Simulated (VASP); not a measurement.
# Zn18S17Cl (a cell with a defect) in VASP: electric field gradients with PBE

Aim: the electric field gradients of Zn18S17Cl (a cell with a defect) with PBE.

Everything below comes from runs of VASP 6.6.1. Logs are shortened: lines on timing, memory, paths and dates and some standing lists are left out, and cuts for length are marked.

**1. The cell of the first run**

The cell holds a defect, 36 atoms: a = 6.603 Å, b = 6.603 Å, c = 18.690 Å, α = 90.00°, β = 90.00°, γ = 120.00°.

**2. Electric field gradients, PBE**

File INCAR:

```
SYSTEM = Zn18S17Cl
  ALGO = Normal
  EDIFF = 1E-8
  ENCUT = 520
  GGA = PE
  ISIF = 2
  ISMEAR = -1
  LASPH = .TRUE.
  LCHARG = .FALSE.
  LEFG = .TRUE.
  LREAL = Auto
  LWAVE = .FALSE.
  NBANDS = 186
  NELECT = 324.0
  NELM = 80
  PREC = Accurate
  SIGMA = 0.01
```

File KPOINTS:

```
k-points
0
G
  3 3 1
  0 0 0
```

File POSCAR:

```
Zn18S17Cl
1.0
    5.7180000000      3.3012888392      0.0000000000
   -5.7180000000      3.3012888392      0.0000000000
    0.0000000000      0.0000000000     18.6899900000
Zn S Cl
18 17 1
Direct
    0.0000000000      0.0000000000      0.0000000000
    0.3333333333      0.6666666667      0.0000000000
    0.6666666667      0.3333333333      0.0000000000
    0.0000000000      0.0000000000      0.5000000000
    0.3333333333      0.6666666667      0.5000000000
    0.6666666667      0.3333333333      0.5000000000
    0.3333333333      0.3333333334      0.1666700000
    0.6666666667      0.0000000000      0.1666700000
    0.0000000000      0.6666666667      0.1666700000
    0.3333333333      1.0000000000      0.6666700000
    0.6666666667      0.6666666666      0.6666700000
    0.0000000000      0.3333333333      0.6666700000
    0.3333333333      1.0000000000      0.3333300000
    0.6666666667      0.6666666666      0.3333300000
    0.0000000000      0.3333333333      0.3333300000
    0.3333333333      0.3333333334      0.8333300000
    0.6666666667      0.0000000000      0.8333300000
    0.0000000000      0.6666666667      0.8333300000
    0.0000000000      0.0000000000      0.1250000000
    0.3333333333      0.6666666667      0.1250000000
    0.6666666667      0.3333333333      0.1250000000
    0.0000000000      0.0000000000      0.6250000000
    0.3333333333      0.6666666667      0.6250000000
    0.6666666667      0.3333333333      0.6250000000
    0.6666666667      0.0000000000      0.2916700000
    0.0000000000      0.6666666667      0.2916700000
    0.3333333333      1.0000000000      0.7916700000
    0.6666666667      0.6666666666      0.7916700000
    0.0000000000      0.3333333333      0.7916700000
    0.3333333333      1.0000000000      0.4583300000
    0.6666666667      0.6666666666      0.4583300000
    0.0000000000      0.3333333333      0.4583300000
    0.3333333333      0.3333333334      0.9583300000
    0.6666666667      0.0000000000      0.9583300000
    0.0000000000      0.6666666667      0.9583300000
    0.3333333333      0.3333333334      0.2916700000
```

Potentials or basis: VASP PAW PBE potentials, release 64 (Zn, S, Cl).

Launch:

```sh
> cat potpaw_PBE.64/Zn/POTCAR potpaw_PBE.64/S/POTCAR potpaw_PBE.64/Cl/POTCAR > POTCAR
> mpirun -np 1 vasp_std > vasp.out
```

OUTCAR:

```text
SYSTEM = Zn18S17Cl
   EDIFF = 1E-8
   ENCUT = 520
   GGA = PE
   ISIF = 2
   ISMEAR = -1
   LASPH = .TRUE.
   LREAL = Auto
   NELECT = 324.0
   NELM = 80
   PREC = Accurate

 ion  position               nearest neighbor table
   1  0.000  0.000  0.000-  34 2.33  35 2.33  33 2.33  19 2.34
   2  0.333  0.667  0.000-  35 2.33  33 2.33  34 2.33  20 2.34
   3  0.667  0.333  0.000-  34 2.33  35 2.33  33 2.33  21 2.34
   4  0.000  0.000  0.500-  30 2.33  32 2.33  31 2.33  22 2.34
   5  0.333  0.667  0.500-  30 2.33  32 2.33  31 2.33  23 2.34
   6  0.667  0.333  0.500-  32 2.33  31 2.33  30 2.33  24 2.34
[... 28 lines left out ...]
  35  0.000  0.667  0.958-   1 2.33   2 2.33   3 2.33  18 2.34
  36  0.333  0.333  0.292-  15 2.33  14 2.33  13 2.33   7 2.34

  LATTYP: Found a hexagonal cell.
 ALAT       =     6.6025776784
 C/A-ratio  =     2.8307111117

  Lattice vectors:

 A1 = (   5.7180000000,   3.3012888392,   0.0000000000)
 A2 = (  -5.7180000000,   3.3012888392,   0.0000000000)
 A3 = (   0.0000000000,   0.0000000000,  18.6899900000)

Analysis of symmetry for initial positions (statically):
=====================================================================
 Subroutine PRICEL returns:
 Original cell was already a primitive cell.

 Routine SETGRP: Setting up the symmetry group for a
 hexagonal supercell.

 Subroutine GETGRP returns: Found  6 space group operations
 (whereof  2 operations were pure point group operations)
 out of a pool of 24 trial point group operations.

The static configuration has the point symmetry C_1h.
 The point group associated with its full space group is C_3v.

Analysis of symmetry for dynamics (positions and initial velocities):
=====================================================================
 Subroutine PRICEL returns:
 Original cell was already a primitive cell.

 Routine SETGRP: Setting up the symmetry group for a
 hexagonal supercell.

 Subroutine GETGRP returns: Found  6 space group operations
 (whereof  2 operations were pure point group operations)
 out of a pool of 24 trial point group operations.

The dynamic configuration has the point symmetry C_1h.
 The point group associated with its full space group is C_3v.

 Subroutine INISYM returns: Found  6 space group operations
 (whereof  2 operations are pure point group operations),
 and found     1 'primitive' translations

----------------------------------------------------------------------------------------

                                     Primitive cell

  volume of cell :     705.6133

  direct lattice vectors                    reciprocal lattice vectors
     5.718000000  3.301288839  0.000000000     0.087443162  0.151455999  0.000000000
    -5.718000000  3.301288839  0.000000000    -0.087443162  0.151455999  0.000000000
     0.000000000  0.000000000 18.689990000     0.000000000  0.000000000  0.053504577

  length of vectors
     6.602577678  6.602577678 18.689990000     0.174886324  0.174886324  0.053504577

  position of ions in fractional coordinates (direct lattice)
     0.000000000  0.000000000  0.000000000
     0.333333333  0.666666667  0.000000000
     0.666666667  0.333333333  0.000000000
     0.000000000  0.000000000  0.500000000
     0.333333333  0.666666667  0.500000000
     0.666666667  0.333333333  0.500000000
[... 28 lines left out ...]
     1.000000000  0.666666667  0.958330000
     0.333333333  0.333333333  0.291670000

  ion indices of the primitive-cell ions
   primitive index   ion index
                 1           1
                 2           2
                 3           3
                 4           4
                 5           5
                 6           6
[... 28 lines left out ...]
                35          35
                36          36

----------------------------------------------------------------------------------------

 KPOINTS: k-points

Automatic generation of k-mesh.
 Grid dimensions read from file:
 generate k-points for:    3    3    1

[... 46 lines left out ...]
   NFREE  =      0    steps in history (QN), initial steepest desc. (CG)
   ISIF   =      2    stress and relaxation
   ISYM   =      2    0-nonsym 1-usesym 2-fastsym
   POTIM  = 0.5000    time-step for ionic-motion
   TEBEG  =    0.0;   TEEND  =   0.0 temperature during run
   PSTRESS=    0.0 pullay stress
   NELECT =     324.0000    total number of electrons
   NUPDOWN=      -1.0000    fix difference up-down
   EMIN   =  10.00;   EMAX   =-10.00  energy-range for DOS
   EFERMI =   0.00;   METHOD = LEGACY
   ISMEAR =    -1;   SIGMA  =   0.01  broadening in eV -4-tet -1-fermi 0-gaus
   EFERMI_NEDOS =   21; number of points for ismear=-14 and -15
   IALGO  =     38    algorithm
   IMIX   =      4    mixing-type and parameters
     AMIX     =   0.40;   BMIX     =  1.00
     AMIX_MAG =   1.60;   BMIX_MAG =  1.00
  volume/ion in A,a.u.               =      19.60       132.27
  Fermi-wavevector in a.u.,A,eV,Ry     =   1.262993  2.386711 21.703349  1.595151
  Thomas-Fermi vector in A             =   2.396373
   LORBIT       =      0    0 simple, 1 ext, 2 COOP (PROOUT), +10 PAW based schemes
   GGA     = PE    functional components
   LHFCALC =     F    Hartree Fock is set to
   AEXX    =    0.0000 exact exchange contribution
   IVDW    =     0    specifies the selected vdW correction
   LEPSILON=     F    determine dielectric tensor
   LRPA    =     F    only Hartree local field effects (RPA)
 non-spin polarized calculation
  energy-cutoff  :      520.00
  volume of cell :      705.61
 maximum number of plane-waves:     19101
 NGX is ok and might be reduce to    50

 number of electron     324.0000015 magnetization

 Free energy of the ion-electron system (eV)
  ---------------------------------------------------
  ext. energy  EPLUGINS =         0.00000000
  ---------------------------------------------------
  free energy    TOTEN  =      -123.21491128 eV

  energy without entropy =     -123.21491128  energy(sigma->0) =     -123.21491128

 E-fermi :   2.8704     XC(G=0):  -9.6265

 val. band max:        2.5978907131   @ k =   0.0000   0.0000   0.0000
 cond. band min:       3.6486048448   @ k =   0.0000   0.0000   0.0000
 fundamental gap:      1.0507141317
 Fermi energy:         2.8704346228

 k-point     1 :       0.0000    0.0000    0.0000
  band No.  band energies     occupation
      1     -15.6778      2.00000
      2     -11.3064      2.00000
      3     -10.8694      2.00000
      4     -10.7222      2.00000
      5     -10.6786      2.00000
      6     -10.2914      2.00000
[... 520 lines left out ...]
    173       6.2982      0.00000
    174       6.2982      0.00000
 [bands above 174 left out]

------------------------ aborting loop because EDIFF is reached ----------------------------------------

  FORCE on cell =-STRESS in cart. coord.  units (eV):
  Direction    XX          YY          ZZ          XY          YZ          ZX
  --------------------------------------------------------------------------------------
  -------------------------------------------------------------------------------------
  Total        3.4510271      3.4510271      2.6392253      0.0000000      0.0000000      0.0000000
  in kB        7.8359600      7.8359600      5.9926693      0.0000000      0.0000000      0.0000000
  external PRESSURE =       7.2215298 kB  Pullay stress =       0.0000000 kB

 VOLUME and BASIS-vectors are now :
 -----------------------------------------------------------------------------
  energy-cutoff  :      520.00
  volume of cell :      705.61
      direct lattice vectors                 reciprocal lattice vectors
     5.718000000  3.301288839  0.000000000     0.087443162  0.151455999  0.000000000
    -5.718000000  3.301288839  0.000000000    -0.087443162  0.151455999  0.000000000
     0.000000000  0.000000000 18.689990000     0.000000000  0.000000000  0.053504577

 POSITION                                       TOTAL-FORCE (eV/Angst)
 -----------------------------------------------------------------------------------
      0.00000      0.00000      0.00000        -0.000000      0.033023     -0.431945
     -1.90600      3.30129      0.00000         0.028599     -0.016512     -0.431945
      1.90600      3.30129      0.00000        -0.028599     -0.016512     -0.431945
      0.00000      0.00000      9.34500        -0.000000      0.036606      0.390338
     -1.90600      3.30129      9.34500         0.031702     -0.018303      0.390338
      1.90600      3.30129      9.34500        -0.031702     -0.018303      0.390338
[... 28 lines left out ...]
     -3.81200      2.20086     17.91118         0.000000      0.000000      0.258269
     -0.00000      2.20086      5.45131         0.000000      0.000000      0.018802
 -----------------------------------------------------------------------------------
    total drift:                               -0.000005     -0.000015     -0.000594

  FREE ENERGIE OF THE ION-ELECTRON SYSTEM (eV)
  ---------------------------------------------------
  free  energy   TOTEN  =      -123.2149112762 eV

  energy  without entropy=     -123.2149112762  energy(sigma->0) =     -123.21491128

 Electric field gradients (V/A^2)
---------------------------------------------------------------------
 ion       V_xx      V_yy      V_zz      V_xy      V_xz      V_yz
---------------------------------------------------------------------
   1      -6.828    -6.824    13.652     0.000     0.000    -0.753
   2      -6.818    -6.826    13.644    -0.010    -0.652     0.377
   3      -6.818    -6.826    13.644     0.010     0.652     0.377
   4       4.362     7.417   -11.779    -0.000     0.000     0.599
   5       6.660     5.126   -11.786    -1.331     0.518    -0.299
   6       6.660     5.126   -11.786     1.331    -0.518    -0.299
[... 28 lines left out ...]
  35       0.448     0.449    -0.896     0.000    -0.000     0.001
  36       6.198     6.197   -12.394     0.000    -0.000     0.000
---------------------------------------------------------------------

 Electric field gradients after diagonalization (V/A^2)
 (convention: |V_zz| > |V_xx| > |V_yy|)
----------------------------------------------------------------------
 ion       V_xx      V_yy      V_zz     asymmetry (V_yy - V_xx)/ V_zz
----------------------------------------------------------------------
   1      -6.851    -6.828    13.679       0.002
   2      -6.840    -6.832    13.672       0.001
   3      -6.840    -6.832    13.672       0.001
   4       7.436     4.362   -11.798       0.261
   5       7.448     4.357   -11.805       0.262
   6       7.448     4.357   -11.805       0.262
[... 28 lines left out ...]
  35       0.449     0.448    -0.896       0.001
  36       6.198     6.197   -12.394       0.000
----------------------------------------------------------------------

           NMR quadrupolar parameters

 Cq : quadrupolar parameter    Cq=e*Q*V_zz/h
 eta: asymmetry parameters     (V_yy - V_xx)/ V_zz
 Q  : nuclear electric quadrupole moment in mb (millibarn)
----------------------------------------------------------------------
 ion       Cq(MHz)       eta       Q (mb)
----------------------------------------------------------------------
   1       0.033       0.002       1.000
   2       0.033       0.001       1.000
   3       0.033       0.001       1.000
   4      -0.029       0.261       1.000
   5      -0.029       0.262       1.000
   6      -0.029       0.262       1.000
[... 28 lines left out ...]
  35      -0.002       0.001       1.000
  36      -0.030       0.000       1.000
----------------------------------------------------------------------
```

It took 22 min on 1 thread of Intel Xeon Platinum 8259CL at 2.50GHz (Skylake/Cascade Lake), shared host; peak memory 0.85 GiB.

What came out:

```yaml
Free_energy: -123.2149 eV
Largest_force: 1.616 eV/Å
Largest_electric_field_gradient_by_atom: Zn +13.7, -11.8, +59.5, +10.2, -2.4, +51.9, +5.4, +5.9 (each value once); S +15.3, +15.6, -31.8, +5.7, +25.7, -1.4, -0.9 (each value once); Cl -12.4 V/Å²
```

Forces in eV/Å, atoms in the order of the input:
```
Zn   0.000  0.033 -0.432
Zn   0.029 -0.017 -0.432
Zn  -0.029 -0.017 -0.432
Zn   0.000  0.037  0.390
Zn   0.032 -0.018  0.390
Zn  -0.032 -0.018  0.390
Zn   0.000  0.000 -1.616
Zn   0.000  0.000 -0.355
Zn   0.000  0.000 -0.355
Zn   0.004 -0.002  0.145
Zn   0.000  0.004  0.145
Zn  -0.004 -0.002  0.145
Zn   0.978 -0.564  0.874
Zn   0.000  1.129  0.874
Zn  -0.978 -0.564  0.874
Zn   0.000  0.000 -0.142
Zn   0.000  0.000 -0.156
Zn   0.000  0.000 -0.156
S    0.000  0.120  0.591
S    0.104 -0.060  0.591
S   -0.104 -0.060  0.591
S    0.000 -0.016 -0.252
S   -0.014  0.008 -0.252
S    0.014  0.008 -0.252
S    0.000  0.000 -0.117
S    0.000  0.000 -0.117
S    0.000  0.000 -0.009
S    0.000  0.000 -0.009
S    0.000  0.000 -0.009
S   -0.169  0.097 -0.552
S    0.000 -0.195 -0.552
S    0.169  0.097 -0.552
S    0.000  0.000  0.213
S    0.000  0.000  0.258
S    0.000  0.000  0.258
Cl   0.000  0.000  0.019
```

Electric field gradients, principal values (V/Å²):
```
 atom    least   middle  greatest (by size)
 1 Zn   -6.828   -6.851              13.679
 2 Zn   -6.832   -6.840              13.672
 3 Zn   -6.832   -6.840              13.672
 4 Zn    4.362    7.436             -11.798
 5 Zn    4.357    7.448             -11.805
 6 Zn    4.357    7.448             -11.805
 7 Zn  -29.759  -29.761              59.520
 8 Zn   -5.073   -5.081              10.153
 9 Zn   -5.073   -5.081              10.153
10 Zn    1.144    1.243              -2.387
11 Zn    1.148    1.243              -2.391
12 Zn    1.144    1.243              -2.387
13 Zn  -18.998  -32.906              51.904
14 Zn  -18.997  -32.909              51.907
15 Zn  -18.998  -32.906              51.904
16 Zn   -2.678   -2.680               5.358
17 Zn   -2.923   -2.931               5.855
18 Zn   -2.923   -2.931               5.855
 19 S   -3.517  -11.782              15.299
 20 S   -3.516  -11.782              15.298
 21 S   -3.516  -11.782              15.298
 22 S   -7.715   -7.888              15.603
 23 S   -7.716   -7.887              15.603
 24 S   -7.716   -7.887              15.603
 25 S   15.886   15.887             -31.772
 26 S   15.886   15.887             -31.772
 27 S   -2.790   -2.949               5.739
 28 S   -2.791   -2.948               5.739
 29 S   -2.790   -2.949               5.739
 30 S  -12.656  -13.019              25.675
 31 S  -12.656  -13.020              25.676
 32 S  -12.656  -13.019              25.675
 33 S    0.712    0.712              -1.424
 34 S    0.448    0.449              -0.896
 35 S    0.448    0.449              -0.896
36 Cl    6.197    6.198             -12.394
```

Caveat: the cell carries a net charge on a neutralising background, which shifts energy and pressure; the cell is charged against a uniform background, so pressure and absolute levels hang on convention; without QUAD_EFG the Cq values of the log hold for a quadrupole moment of 1 mb, not for the nuclei.
